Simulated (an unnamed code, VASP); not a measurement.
## LaSi2: VASP beside the unnamed code

```
La Si
1.0
     4.12828    0.00000    0.00000
    -2.06414    3.57520    0.00000
     0.00000    0.00000   30.00000
La Si
1 2
Direct
  0.00000 0.00000 0.56765
  0.33333 0.66667 0.49941
  0.66667 0.33333 0.49961
```

Change from the starting cell: biaxial strain +0.070, then relaxed in part.

Alike in both runs: functional PBE; dispersion D3(BJ); k mesh 12 × 12 × 1; occupations gaussian, width 0.1 eV; no spin polarisation.

The unnamed code relaxed the structure, and its values are those at the end. VASP's run is a single point on that final structure, the one shown.

|  | VASP | unnamed code |
| --- | --- | --- |
| version | VASP 6.6.1 | unnamed code |
| potentials or method | VASP PAW PBE potentials, release 64 (La, Si) | scalar-relativistic, plane waves, PAW |
| plane-wave cutoff (eV) | 400 | 420 |
| valence electrons in the cell | 19 | 19 |

|  | VASP | unnamed code | unnamed code less VASP |
| --- | --- | --- | --- |
| gap on the k mesh at the Fermi level (eV) | none | none | - |
| rms of the force components (eV/Å) | 0.003 | 0.003 | +0.0006 |
| work function, face that differs most (eV) | 3.35 | 3.34 | -0.006 |

A gap of «none» marks a metal or a gap that the smearing closes. The unnamed code's warnings: stress scf threshold loose.

Spin-orbit coupling is off throughout.

Cost of the runs:

|  | VASP | unnamed code |
| --- | --- | --- |
| wall time | not given | 47 s |
| run on | 1 core | 2 threads |
| processor | AMD EPYC (Zen 3) | Arm Neoverse V2 |
| launch command | `mpirun -np 1 vasp_std > vasp.out` | `dft run input.yaml --threads 2 --pin off --max-ram 5632MiB --backend cpu --events-out ev --progress --plain --runs-dir out` |

Each run was timed once on a shared host, so it is rough. The unnamed code's time covers its whole relaxation, of 7 steps. The unnamed code was a development build.
